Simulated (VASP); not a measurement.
Write the native input for VASP 6.6.1 that does the following.

```
Task                               : single point
Functional                         : r2SCANh
Potentials or basis                : VASP PAW PBE potentials, release 64 (Ti_sv, S, Te)
Cutoff                             : 440 eV
k mesh                             : 6 × 6 × 1
Occupations                        : gaussian, width 0.01 eV
Spin                               : no spin polarisation
Dipole correction                  : yes
Grid for exact exchange (PRECFOCK) : Normal
Further INCAR settings             : ALGO = Normal; EDIFF = 1e-06; NBANDS = 19
Share of exact exchange            : 0.1
```

System: TiTeS, a slab with vacuum.

```
Ti S Te
1.0
     3.55601    0.00000    0.00000
    -1.77800    3.07959    0.00000
     0.00000    0.00000   31.07882
Ti S Te
1 1 1
Direct
  0.33333 0.66667 0.29652
  0.66667 0.33333 0.33785
  0.66667 0.33333 0.23439
```

The input as run:

POSCAR

```
TiTeS
1.0
    3.5560069766      0.0000000000      0.0000000000
   -1.7780034883      3.0795923778      0.0000000000
    0.0000000000      0.0000000000     31.0788248008
Ti S Te
1 1 1
Direct
    0.3333333333      0.6666666667      0.2965205611
    0.6666666667      0.3333333333      0.3378527626
    0.6666666667      0.3333333333      0.2343853945
```

INCAR.step1

```
PREC     = Accurate       # precision mode
ENCUT    = 440            # plane-wave cutoff, eV
EDIFF    = 1E-5           # SCF threshold, eV
ISMEAR   = 0              # smearing method
SIGMA    = 0.01           # smearing width, eV
LREAL    = False          # projectors in reciprocal space
LASPH    = True           # aspherical terms in the spheres
NELM     = 120            # most SCF steps
ALGO     = Normal         # electronic algorithm
ISIF     = 2              # what is computed and relaxed
LWAVE    = True           # write WAVECAR
LCHARG   = False          # write CHGCAR
LDIPOL   = True         
IDIPOL   = 3            
DIPOL    = 0.5 0.5 0.290
NBANDS   = 19             # bands
GGA      = PE             # functional
GGA_COMPAT= False        
NELMDL   = -8
```

INCAR.step2

```
PREC     = Accurate       # precision mode
ENCUT    = 440            # plane-wave cutoff, eV
EDIFF    = 1E-6           # SCF threshold, eV
ISMEAR   = 0              # smearing method
SIGMA    = 0.01           # smearing width, eV
LREAL    = False          # projectors in reciprocal space
LASPH    = True           # aspherical terms in the spheres
NELM     = 120            # most SCF steps
ALGO     = Normal         # electronic algorithm
ISIF     = 2              # what is computed and relaxed
LWAVE    = False          # write WAVECAR
LCHARG   = False          # write CHGCAR
LDIPOL   = True         
IDIPOL   = 3            
DIPOL    = 0.5 0.5 0.290
METAGGA  = R2SCAN         # meta-GGA
LHFCALC  = True           # exact exchange
AEXX     = 0.1            # exact-exchange fraction
LMIXTAU  = True         
PRECFOCK = Normal       
NBANDS   = 19             # bands
ISTART   = 1            
GGA_COMPAT= False
```

KPOINTS

```
regular mesh
0
Gamma
  6 6 1
```

Potentials or basis: VASP PAW PBE potentials, release 64 (Ti_sv, S, Te).

Command:

```bash
$ cat potpaw_PBE.64/Ti_sv/POTCAR potpaw_PBE.64/S/POTCAR potpaw_PBE.64/Te/POTCAR > POTCAR
$ cp INCAR.step1 INCAR
$ mpirun -np 1 vasp_std > vasp.out
$ cp INCAR.step2 INCAR
$ mpirun -np 1 vasp_std > vasp.out
```

Results of the run:

The largest force is 0.204 eV/Å and the band gap on the k mesh is 0.96 eV (least direct gap 1.50 eV).

Caveat: the PAW data sets were made with another functional, which shifts forces and pressure a little; spin-orbit coupling is left out, which moves the levels of the heavy elements.

Wall time 77 min on 1 thread of Intel Xeon 8259CL, with other jobs on the host, peak memory 0.47 GiB.
